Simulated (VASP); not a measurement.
# PbS (Fm-3m) in VASP: a series of runs, part 2 of 2

VASP 6.6.1. The steps go on from the part before.

### Step 3. Single point, PBE (26.29 Å³/atom)

This run uses another cell than the first one, of 26.29 Å³/atom.

INCAR reads:

```
SYSTEM = PbS
PREC = Accurate
ENCUT = 500
EDIFF = 1E-6
ISMEAR = 0
SIGMA = 0.01
LREAL = .False.
LASPH = .True.
NELM = 120
ALGO = Normal
ISIF = 2
LWAVE = .False.
LCHARG = .False.
GGA = PE
NBANDS = 17
GGA_COMPAT = .False.
```

KPOINTS reads:

```
regular mesh
0
Gamma
  6 6 6
  0 0 0
```

POSCAR reads:

```
PbS
1.0
    0.0000000000      2.9735995814      2.9735995814
    2.9735995814      0.0000000000      2.9735995814
    2.9735995814      2.9735995814      0.0000000000
Pb S
1 1
Direct
    0.0000000000      0.0000000000      0.0000000000
    0.5000000000      0.5000000000      0.5000000000
```

Potentials or basis: VASP PAW PBE potentials, release 64 (Pb_d, S).

Run with:

```
$ cat potpaw_PBE.64/Pb_d/POTCAR potpaw_PBE.64/S/POTCAR > POTCAR
$ mpirun -np 1 vasp_std > vasp.out
```

OUTCAR:

```text
SYSTEM = PbS
   PREC = Accurate
   ENCUT = 500
   EDIFF = 1E-6
   ISMEAR = 0
   LREAL = .False.
   LASPH = .True.
   NELM = 120
   ISIF = 2
   GGA = PE

 ion  position               nearest neighbor table
   1  0.000  0.000  0.000-   2 2.97   2 2.97   2 2.97   2 2.97   2 2.97   2 2.97
   2  0.500  0.500  0.500-   1 2.97   1 2.97   1 2.97   1 2.97   1 2.97   1 2.97

  LATTYP: Found a face centered cubic cell.
 ALAT       =     5.9471991628

  Lattice vectors:

 A1 = (   0.0000000000,   2.9735995814,   2.9735995814)
 A2 = (   2.9735995814,   0.0000000000,   2.9735995814)
 A3 = (   2.9735995814,   2.9735995814,   0.0000000000)

Analysis of symmetry for initial positions (statically):
=====================================================================
 Subroutine PRICEL returns:
 Original cell was already a primitive cell.

 Routine SETGRP: Setting up the symmetry group for a
 face centered cubic supercell.

 Subroutine GETGRP returns: Found 48 space group operations
 (whereof 48 operations were pure point group operations)
 out of a pool of 48 trial point group operations.

The static configuration has the point symmetry O_h .

[... 151 lines left out ...]

 E-fermi :   5.7814     XC(G=0):  -9.6459

 val. band max:        5.7081493664   @ k =   0.5000   0.0000   0.0000
 cond. band min:       6.1022268951   @ k =   0.5000   0.0000   0.0000
 fundamental gap:      0.3940775287
 Fermi energy:         5.7814325298

 k-point     1 :       0.0000    0.0000    0.0000
  band No.  band energies     occupation
      1     -11.0923      2.00000
      2     -11.0923      2.00000
      3     -11.0923      2.00000
      4     -11.0757      2.00000
      5     -11.0757      2.00000
      6      -7.8098      2.00000
[... 297 lines left out ...]
      4     -11.0550      2.00000
      5     -11.0331      2.00000
      6      -6.1418      2.00000
[... 9 lines left out ...]
     16      17.5375      0.00000
     17      17.9777      0.00000

------------------------ aborting loop because EDIFF is reached ----------------------------------------

  FORCE on cell =-STRESS in cart. coord.  units (eV):
  Direction    XX          YY          ZZ          XY          YZ          ZX
  --------------------------------------------------------------------------------------
  -------------------------------------------------------------------------------------
  Total        0.5380273      0.5380273      0.5380273      0.0000000      0.0000000     -0.0000000
  in kB       16.3922079     16.3922079     16.3922079      0.0000000      0.0000000     -0.0000000
  external PRESSURE =      16.3922079 kB  Pullay stress =       0.0000000 kB

 VOLUME and BASIS-vectors are now :
 -----------------------------------------------------------------------------
  energy-cutoff  :      500.00
  volume of cell :       52.59
      direct lattice vectors                 reciprocal lattice vectors
     0.000000000  2.973599581  2.973599581    -0.168146378  0.168146378  0.168146378
     2.973599581  0.000000000  2.973599581     0.168146378 -0.168146378  0.168146378
     2.973599581  2.973599581  0.000000000     0.168146378  0.168146378 -0.168146378

 POSITION                                       TOTAL-FORCE (eV/Angst)
 -----------------------------------------------------------------------------------
      0.00000      0.00000      0.00000        -0.000000      0.000000     -0.000000
      2.97360      2.97360      2.97360         0.000000     -0.000000      0.000000
 -----------------------------------------------------------------------------------
    total drift:                                0.000000     -0.000000     -0.000000

  FREE ENERGIE OF THE ION-ELECTRON SYSTEM (eV)
  ---------------------------------------------------
  free  energy   TOTEN  =        -8.7625917997 eV

  energy  without entropy=       -8.7625917997  energy(sigma->0) =       -8.76259180
```

stdout:

```text
POSCAR found type information on POSCAR PbS
 POSCAR found :  2 types and       2 ions
 scaLAPACK will be used
 LDA part: xc-table for (Slater+PW92), standard interpolation
 POSCAR, INCAR and KPOINTS ok, starting setup
 FFT: planning ... GRIDC
 FFT: planning ... GRID_SOFT
 FFT: planning ... GRID
 WAVECAR not read
 entering main loop
```

Run time: 13 s. Hardware: 1 thread of Intel Xeon 8259CL, shared host; peak memory 0.17 GiB.

Results:

- Free energy: -8.7626 eV
- Pressure: 1.6 GPa
- Band gap on the k mesh: 0.39 eV

Levels at points of the mesh, in eV from the valence-band top:
```csv
k point,band 8,band 9,band 10,band 11,band 12,band 13
"(0.00, 0.00, 0.00)",-2.13,-2.13,-2.13,5.20,5.20,5.20
"(0.50, 0.00, 0.00)",-1.74,-1.74,0.00,0.39,1.99,1.99
"(0.50, 0.50, 0.00)",-5.12,-3.38,-3.38,3.91,5.56,5.66
```

Caveat: spin-orbit coupling is left out, which moves the levels of the heavy elements.

### Step 4. Single point, PBE

This run uses another cell than the first one, of 27.11 Å³/atom.

INCAR reads:

```
SYSTEM = PbS
  ALGO = Normal
  EDIFF = 1E-6
  ENCUT = 500
  GGA = PE
  GGA_COMPAT = .FALSE.
  ISIF = 2
  ISMEAR = 0
  LASPH = .TRUE.
  LCHARG = .FALSE.
  LREAL = .FALSE.
  LWAVE = .FALSE.
  NBANDS = 17
  NELM = 120
  PREC = Accurate
  SIGMA = 0.01
```

KPOINTS reads:

```
k-points
0
G
  6 6 6
  0 0 0
```

POSCAR reads:

```
PbS
1.0
    0.0000000000      3.0039445302      3.0039445302
    3.0039445302      0.0000000000      3.0039445302
    3.0039445302      3.0039445302      0.0000000000
Pb S
1 1
Direct
    0.0000000000      0.0000000000      0.0000000000
    0.5000000000      0.5000000000      0.5000000000
```

Run with:

```
$ cat potpaw_PBE.64/Pb_d/POTCAR potpaw_PBE.64/S/POTCAR > POTCAR
$ mpirun -np 1 vasp_std > vasp.out
```

Run time: 14 s. Hardware: 1 thread of Intel Xeon 8259CL, shared host; peak memory 0.17 GiB.

Results (log left out):

* Free energy: -8.7711 eV
* Pressure: -0.1 GPa
* Band gap on the k mesh: 0.50 eV

Levels at points of the mesh, in eV from the valence-band top:
```
           k point  band 6  band 7  band 8  band 9  band 10  band 11  band 12  band 13  band 14  band 15
(0.00, 0.00, 0.00)  -13.22   -6.07   -1.95   -1.95    -1.95     5.14     5.14     5.14     6.87     6.87
(0.50, 0.00, 0.00)  -12.07   -8.59   -1.58   -1.58     0.00     0.50     2.08     2.08     8.65    10.22
(0.50, 0.50, 0.00)  -11.70   -7.11   -4.83   -3.16    -3.16     4.07     5.48     5.58     5.58    11.18
```

Caveat: spin-orbit coupling is left out, which moves the levels of the heavy elements. A k mesh can miss the band edges.

### Step 5. Overview

```csv
cell,gap on the mesh (eV),pressure (GPa)
"a = 4.161 Å, angles 60.0°, 2 atoms",0.28,3.7
"a = 4.205 Å, angles 60.0°, 2 atoms",0.39,1.6
"a = 4.248 Å, angles 60.0°, 2 atoms",0.50,-0.1
```

Alike in all rows: task single point; level PBE; potentials or basis VASP PAW PBE potentials, release 64 (Pb_d, S); no spin polarisation; k mesh 6 × 6 × 6; cutoff (eV) 500; smearing gaussian 0.01 eV.

Caveats: spin-orbit coupling is left out, which moves the levels of the heavy elements; the cell stands under pressure (at least some runs).

Total energies depend on the potentials used, so only differences within one code and one set of settings carry meaning.
